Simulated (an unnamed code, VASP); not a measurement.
**Two plane-wave programs on Cu16O**

```
CELL_PARAMETERS angstrom
5.10531 0.00000 0.00000
2.55266 4.42133 0.00000
0.00000 0.00000 22.75270
ATOMIC_POSITIONS crystal
Cu 0.00000 0.00000 0.10988
Cu 0.50000 0.00000 0.10988
Cu 0.00000 0.50000 0.10988
Cu 0.50000 0.50000 0.10988
Cu 0.16667 0.16667 0.20148
Cu 0.66667 0.16667 0.20148
Cu 0.16667 0.66667 0.20148
Cu 0.66667 0.66667 0.20148
Cu 0.83734 0.33238 0.29088
Cu 0.33236 0.33235 0.29091
Cu 0.83399 0.83398 0.28986
Cu 0.33242 0.83732 0.29088
Cu 0.00586 0.00575 0.38297
Cu 0.49311 0.00545 0.38301
Cu 0.00559 0.49304 0.38302
Cu 0.50138 0.50124 0.37711
O 0.83506 0.83504 0.43290
```

Alike in both runs: task single point; functional PBE; dispersion D3(BJ); k mesh 2 × 2 × 1; occupations methfessel-paxton of order 1, width 0.1 eV; no spin polarisation.

```csv
,VASP,unnamed code
version,VASP 6.6.1,unnamed code
potentials or method,"VASP PAW PBE potentials, release 64 (Cu, O)","scalar-relativistic, plane waves, PAW"
plane-wave cutoff (eV),520,420
valence electrons in the cell,182,310
```

|  | VASP | unnamed code | unnamed code less VASP |
| --- | --- | --- | --- |
| rms of the force components (eV/Å) | 0.060 | 0.064 | +0.0042 |

Atom by atom the forces differ by 0.026 eV/Å (rms over components). VASP's potentials hold 182 valence electrons a cell and the unnamed code's 310, so a difference there can come from the potentials and not from the codes.

The k mesh is coarse, so the values compare programs but aren't converged.

Cost of the runs:

- unnamed code: 18 s of wall time on 4 threads of an Intel Xeon at 2.5 GHz (Skylake/Cascade Lake), started by `dft run input.yaml --threads 4 --pin off --max-ram 8192MiB --backend cpu --events-out ev --progress --plain --runs-dir out`.

Each time is that of a single run on a host shared with other jobs, which can slow it. A run may also have computed things that aren't shown. The unnamed code was a development build.
